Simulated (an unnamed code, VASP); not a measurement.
**Two plane-wave programs on CsCl**

File POSCAR:

```
CsCl
1.0
    0.0000000000      3.6173142679      3.5020953315
    3.6173142679      0.0000000000      3.5020953315
    3.6173142679      3.6173142679      0.0000000000
Cs Cl
1 1
Direct
    0.0000000000      0.0000000000      0.0000000000
    0.5000000000      0.5000000000      0.5000000000
```

The input INCAR.step1:

```
SYSTEM = CsCl
ALGO = Normal ; EDIFF = 1E-5
ENCUT = 400 ; GGA = PE
GGA_COMPAT = .False. ; ISIF = 2
ISMEAR = 0 ; LASPH = .True.
LREAL = .False. ; LWAVE = .True.
NBANDS = 15 ; NELM = 120
PREC = Accurate ; SIGMA = 0.01
```

The input INCAR.step2:

```
SYSTEM = CsCl
ALGO = Normal ; EDIFF = 1E-6
ENCUT = 400 ; GGA = PE
GGA_COMPAT = .False. ; HFSCREEN = 0.2079
ISIF = 2 ; ISMEAR = 0
ISTART = 1 ; LASPH = .True.
LCHARG = .True. ; LELF = .True.
LHFCALC = .True. ; LREAL = .False.
LVHAR = .True. ; LWAVE = .False.
NBANDS = 15 ; NELM = 120
PREC = Accurate ; PRECFOCK = Normal
SIGMA = 0.01
```

File KPOINTS:

```
k-points
0
Gamma
  4 4 4
  0 0 0
```

Input for the unnamed code:

```yaml
crystal:
  lattice:
    - [0.0, 3.6173142679, 3.5020953315]
    - [3.6173142679, 0.0, 3.5020953315]
    - [3.6173142679, 3.6173142679, 0.0]
  atoms:
    - { symbol: Cs, position: [0.0, 0.0, 0.0] }
    - { symbol: Cl, position: [0.5, 0.5, 0.5] }
kpoints:
  mp_grid: { grid: [4, 4, 4] }
  band_path:
    path:
      - [0.0, 0.0, 0.0]
      - [0.5, 0.0, 0.5]
      - [0.625, 0.25, 0.625]
      - [0.375, 0.375, 0.75]
      - [0.5, 0.5, 0.5]
      - [0.5, 0.25, 0.75]
      - [0.0, 0.5, 0.5]
    npoints: 1
hamiltonian:
  xc: hse06
scf:
  occupations: { method: fixed }
  n_extra_bands: 4
output:
  forces: true
  stress: true
  eigenvalues: true
```

Change from the starting cell: biaxial_xy strain +3.3%.

Alike in both runs: task single point; functional HSE06; k mesh 4 × 4 × 4; no spin polarisation.

|  | VASP | unnamed code |
| --- | --- | --- |
| version | VASP 6.6.1 | unnamed code |
| potentials or method | VASP PAW PBE potentials, release 64 (Cs_sv, Cl) | plane waves, PAW |
| plane-wave cutoff (eV) | 400 | 420 |
| occupations | gaussian, width 0.01 eV | fixed |
| valence electrons in the cell | 16 | 16 |

```csv
,VASP,unnamed code,unnamed code less VASP
gap on the k mesh at the Fermi level (eV),5.93,5.94,+0.009
pressure (GPa),-0.5,-0.5,+0.02
"traceless stress, the component that is largest in VASP (GPa)",0.41,0.40,-0.006
```

The unnamed code's warnings: stress exchange threshold loose, stress scf threshold loose.

Spin-orbit coupling is off throughout.

How long it took:

|  | unnamed code | VASP |
| --- | --- | --- |
| wall time | 24 s | not given |
| run on | 4 threads | 1 core |
| processor | Arm Neoverse V1 | Intel Xeon 8259CL |
| launch command | `dft run input.yaml --threads 4 --pin off --max-ram 5529MiB --backend cpu --events-out ev --progress --plain --runs-dir out` | `mpirun -np 1 vasp_std > vasp.out` |

Each run was timed once on a shared host, so it is rough. A time includes anything else that the run computed. The unnamed code was a development build. These times show the scale of the cost.
